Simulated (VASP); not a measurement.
Wanted: the native input for a VASP 6.6.1 run.

```yaml
Task: relaxation of cell and atoms
Functional: LDA
Potentials_or_basis: VASP PAW LDA potentials, release 64 (B, N)
Cutoff: 600 eV
k_mesh: 12 × 12 × 6
Occupations: gaussian, width 0.02 eV
Spin: no spin polarisation
Dipole_correction: no
Further_INCAR_settings: ALGO = Normal; EDIFF = 1e-07; IBRION = 2; EDIFFG = -0.002; NSW = 100; ISIF = 3
```

The structure of BN lies in POSCAR:

```
BN
1.0
    2.5224740942      0.0000000000      0.0000000000
   -1.2612370471      2.1845266459      0.0000000000
    0.0000000000      0.0000000000      4.1751807400
B N
2 2
Direct
    0.6666666667      0.3333333333      0.9996955528
    0.3333333333      0.6666666667      0.4996955528
    0.6666666667      0.3333333333      0.6253044472
    0.3333333333      0.6666666667      0.1253044472
```

These files were run (other wordings do the same):

INCAR

```
  PREC = Accurate
  ENCUT = 600
  EDIFF = 1E-7
  ISMEAR = 0
  SIGMA = 0.02
  LREAL = F
  LASPH = T
  NELM = 120
  ALGO = Normal
  ISIF = 3
  LWAVE = F
  LCHARG = F
  GGA = CA
  IBRION = 2
  NSW = 100
  EDIFFG = -0.002
  GGA_COMPAT = F
  NELMIN = 4
```

KPOINTS

```
Automatic mesh
0
Gamma
  12 12 6
```

Potentials or basis: VASP PAW LDA potentials, release 64 (B, N).

Command:

```sh
$ cat potpaw_LDA.64/B/POTCAR potpaw_LDA.64/N/POTCAR > POTCAR
$ mpirun -np 1 vasp_std > vasp.out
```

It gave:

* Relaxed volume: 5.77 Å³/atom
* Relaxed cell: a = 2.525 Å, b = 2.525 Å, c = 4.178 Å, α = 90.00°, β = 90.00°, γ = 120.00°
* Space group after relaxing (to 0.1 Å): P6_3mc (No. 186)
* Energy gained by relaxing: 0.0 meV/atom
* Ionic steps: 6
* Pressure after relaxing: 0.0 GPa
* Band gap on the k mesh: 4.91 eV (least direct gap 8.27 eV)

It used 52 s of CPU time on 1 thread of Intel(R) Xeon(R) Processor (Emerald Rapids), on a shared host.
